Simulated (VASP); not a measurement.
Crystal: InGaP2.

```
Ga P In
1.0
     3.92024    0.00000    0.00000
     0.00000    3.92024    0.00000
     0.00000    0.00000    5.71260
Ga P In
1 2 1
Direct
  0.00000 0.00000 0.00000
  0.00000 0.50000 0.22819
  0.50000 0.00000 0.77181
  0.50000 0.50000 0.50000
```

This cell differs from its parent crystal: biaxial xy strain -2.1%.

Base run:

- Program: VASP 6.6.1
- Functional: r2SCAN
- Potentials or basis: VASP PAW PBE potentials, release 64 (Ga_d, P, In_d)
- Cutoff: 550 eV
- k mesh: 6 × 6 × 4
- Occupations: gaussian, width 0.01 eV
- Spin: no spin polarisation

Its results: band gap on the k mesh 1.58 eV; pressure 3.5 GPa; largest force 0.012 eV/Å.

**Question.** The run is repeated on the same cell with these changes: functional from r2SCAN to PBE; cutoff from 550 eV to 500 eV; occupations from gaussian, width 0.01 eV to fermi-dirac, width 0.02 eV. What comes out?

**Answer.** Band gap on the k mesh 1.14 eV; pressure 5.4 GPa; largest force 0.017 eV/Å.

Caveats: the cell stands under pressure; spin-orbit coupling is left out, which moves the levels of the heavy elements; the PAW data sets were made with another functional, which shifts forces and pressure a little (at least some runs).

A k mesh can miss the band edges.

Wall time of the runs with 4 atoms in the input: PBE single point, 80 s; r2SCAN single point, 4 min. They ran on one MPI rank of Intel Xeon 8481C. Launch command: `mpirun -np 1 vasp_std > vasp.out`. Each time covers all that its run computed. The hosts were shared with other jobs, which can slow a run.
